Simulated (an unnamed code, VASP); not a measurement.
**MnSn3 in VASP and in the unnamed code**

INCAR

```
PREC = Accurate
ENCUT = 520
EDIFF = 1E-6
ISMEAR = 0
SIGMA = 0.1
LREAL = False
LASPH = True
NELM = 150
ALGO = Normal
ISIF = 2
LWAVE = False
LCHARG = False
ISPIN = 2
MAGMOM = 0 0 0 4
LORBIT = 11
LMAXMIX = 4
GGA = PS
NBANDS = 40
```

Contents of KPOINTS:

```
regular mesh
0
Gamma
  10 10 10
```

Contents of POSCAR:

```
MnSn3
1.0
    4.5142541880      0.0000000000      0.0000000000
    0.0000000000      4.5142541880      0.0000000000
    0.0000000000      0.0000000000      4.5142541880
Sn Mn
3 1
Direct
    0.0000000000      0.5000000000      0.5000000000
    0.5000000000      0.0000000000      0.5000000000
    0.5000000000      0.5000000000      0.0000000000
    0.0000000000      0.0000000000      0.0000000000
```

Input for the unnamed code:

```yaml
crystal:
  lattice:
    - [4.514254188, 0.0, 0.0]
    - [0.0, 4.514254188, 0.0]
    - [0.0, 0.0, 4.514254188]
  atoms:
    - { symbol: Sn, position: [0.0, 0.5, 0.5] }
    - { symbol: Sn, position: [0.5, 0.0, 0.5] }
    - { symbol: Sn, position: [0.5, 0.5, 0.0] }
    - { symbol: Mn, position: [0.0, 0.0, 0.0], spin: 4.0 }
basis:
  ecutwfc: 420
kpoints:
  mp_grid: { grid: [10, 10, 10] }
hamiltonian:
  xc: pbesol
scf:
  occupations: { method: gaussian, width: 0.1 }
  lower_state_search: "off"
output:
  forces: true
  stress: true
  eigenvalues: true
  populations: true
magnetization:
  spin_polarized: true
```

Alike in both runs: task single point; functional PBEsol; k mesh 10 × 10 × 10; occupations gaussian, width 0.1 eV; collinear spin.

|  | VASP | unnamed code |
| --- | --- | --- |
| version | VASP 6.6.1 | unnamed code |
| potentials or method | VASP PAW PBE potentials, release 64 (Sn_d, Mn_pv) | scalar-relativistic, plane waves, PAW |
| plane-wave cutoff (eV) | 520 | 420 |
| valence electrons in the cell | 55 | 57 |

|  | VASP | unnamed code | unnamed code less VASP |
| --- | --- | --- | --- |
| gap on the k mesh at the Fermi level (eV) | none | none | - |
| pressure (GPa) | -0.1 | 0.0 | +0.06 |
| net moment per atom (μB) | 1.01 | 1.02 | +0.002 |
| size of the moment on the site where the two differ most (μB) | 3.90 | 4.09 | +0.185 |

VASP's potentials were made for PBE, not for PBEsol. Site moments also hang on the region over which each program counts them. A gap of «none» marks a metal or a gap that the smearing closes. VASP's potentials hold 55 valence electrons a cell and the unnamed code's 57, so a difference there can come from the potentials and not from the codes.

How long it took:

- unnamed code: 35 s of wall time on 1 thread of an Arm Neoverse V1, started by `dft run input.yaml --threads 1 --pin off --max-ram 2560MiB --backend cpu --events-out ev --progress --plain --runs-dir out`.

Each time is that of a single run on a shared host, so it is rough. A run may also have computed things that aren't shown. The unnamed code was a development build. These times show the scale of the cost.
